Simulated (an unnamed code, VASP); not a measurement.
# Two plane-wave programs on YN

File POSCAR:

```
YN
1.0
    0.0000000000      2.6655298886      2.6655298886
    2.6655298886      0.0000000000      2.6655298886
    2.6655298886      2.6655298886      0.0000000000
Y N
1 1
Direct
    0.0000000000      0.0000000000      0.0000000000
    0.2500000000      0.2500000000      0.2500000000
```

The input INCAR.step1:

```
SYSTEM = YN
PREC = Accurate
ENCUT = 520
EDIFF = 1E-5
ISMEAR = -1
SIGMA = 0.05
LREAL = .FALSE.
LASPH = .TRUE.
NELM = 120
ALGO = Normal
ISIF = 2
LWAVE = .TRUE.
LCHARG = .FALSE.
GGA = PE
NBANDS = 15
GGA_COMPAT = .FALSE.
```

Contents of INCAR.step2:

```
SYSTEM = YN
PREC = Accurate
ENCUT = 520
EDIFF = 1E-6
ISMEAR = -1
SIGMA = 0.05
LREAL = .FALSE.
LASPH = .TRUE.
NELM = 120
ALGO = Normal
ISIF = 2
LWAVE = .FALSE.
LCHARG = .FALSE.
GGA = PE
LHFCALC = .TRUE.
HFSCREEN = 0.2079
PRECFOCK = Normal
ISTART = 1
NBANDS = 15
GGA_COMPAT = .FALSE.
```

The input KPOINTS:

```
regular mesh
0
G
  6 6 6
  0 0 0
```

File input:

```
crystal:
  lattice:
    - [0.0, 2.6655298886, 2.6655298886]
    - [2.6655298886, 0.0, 2.6655298886]
    - [2.6655298886, 2.6655298886, 0.0]
  atoms:
    - { symbol: "Y", position: [0.0, 0.0, 0.0] }
    - { symbol: "N", position: [0.25, 0.25, 0.25] }
hamiltonian:
  xc: hse06
  pseudopotentials: { kind: paw }
kpoints:
  mp_grid: { grid: [6, 6, 6] }
scf:
  occupations: { method: fermi_dirac, width: 0.05 }
output:
  forces: true
  stress: true
  eigenvalues: true
```

Alike in both runs: task single point; functional HSE06; k mesh 6 × 6 × 6; occupations fermi-dirac, width 0.05 eV; no spin polarisation.

|  | VASP | unnamed code |
| --- | --- | --- |
| version | VASP 6.6.1 | unnamed code |
| potentials or method | VASP PAW PBE potentials, release 64 (Y_sv, N) | unnamed-code PAW |
| plane-wave cutoff (eV) | 520 | 420 |
| valence electrons in the cell | 16 | 16 |

```tsv
	VASP	unnamed code	unnamed code less VASP
gap on the k mesh at the Fermi level (eV)	2.94	2.96	+0.018
least direct gap on the mesh (eV)	3.26	3.26	+0.002
pressure (GPa)	-5.1	-4.9	+0.23
```

With one functional, cell and mesh, what is left measures potentials, basis and numerics.

Cost of the runs:

- unnamed code: 12 s of wall time on 1 NVIDIA H100 GPU, with 2 threads of an AMD EPYC 7R13 (Zen 3).

Each run was timed once on a host shared with other jobs, which can slow it. A run may also have computed things that aren't shown. The unnamed code was a development build.
